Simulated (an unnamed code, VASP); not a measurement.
## One calculation of Pt, two programs

The input INCAR:

```
SYSTEM = Pt
ALGO = Normal
EDIFF = 1E-6
ENCUT = 520
ISIF = 2
ISMEAR = -1
LASPH = .TRUE.
LCHARG = .TRUE.
LELF = .TRUE.
LREAL = .FALSE.
LVHAR = .TRUE.
LWAVE = .FALSE.
NBANDS = 17
NELM = 80
PREC = Accurate
SIGMA = 0.1
```

File KPOINTS:

```
k-points
0
G
  11 11 11
  0 0 0
```

File POSCAR:

```
Pt
1.0
    0.0000000000      2.9333724800      2.9333724800
    2.9333724800      0.0000000000      2.9333724800
    2.9333724800      2.9333724800      0.0000000000
Pt
2
Direct
    0.1250000000      0.1250000000      0.1250000000
    0.8750000000      0.8750000000      0.8750000000
```

Input for the unnamed code:

```yaml
crystal:
  lattice:
    - [0.0, 2.93337248, 2.93337248]
    - [2.93337248, 0.0, 2.93337248]
    - [2.93337248, 2.93337248, 0.0]
  atoms:
    - { symbol: Pt, position: [0.125, 0.125, 0.125] }
    - { symbol: Pt, position: [0.875, 0.875, 0.875] }
hamiltonian:
  xc: lda
  pseudopotentials:
    kind: paw
    paw:
      Pt: "pseudopotentials/Pt.paw"
basis:
  ecutwfc: 420
  fft_grid_basis: typed
kpoints:
  mp_grid: { grid: [11, 11, 11], shift: [0, 0, 0] }
magnetization:
  spin_polarized: false
scf:
  occupations: { method: fermi_dirac, width: 0.1 }
  lower_state_search: "off"
output:
  stress: true
```

Alike in both runs: task single point; functional LDA; k mesh 11 × 11 × 11; occupations fermi-dirac, width 0.1 eV; no spin polarisation.

|  | VASP | unnamed code |
| --- | --- | --- |
| version | VASP 6.6.1 | unnamed code |
| potentials or method | VASP PAW LDA potentials, release 64 (Pt), cutoff 520 eV | plane waves (420 eV) with PAW, scalar-relativistic |
| valence electrons in the cell | 20 | 36 |

The unnamed code gave:

```
pressure (GPa) : -12.3
```

Q: Estimate VASP's values.

A: Pressure (GPa): -12.1.

LDA's correlation is that of Perdew and Zunger in VASP and of Perdew and Wang (1992) in the unnamed code. VASP's potentials hold 20 valence electrons a cell and the unnamed code's 36, so a difference there can come from the potentials and not from the codes.

Spin-orbit coupling is off throughout.
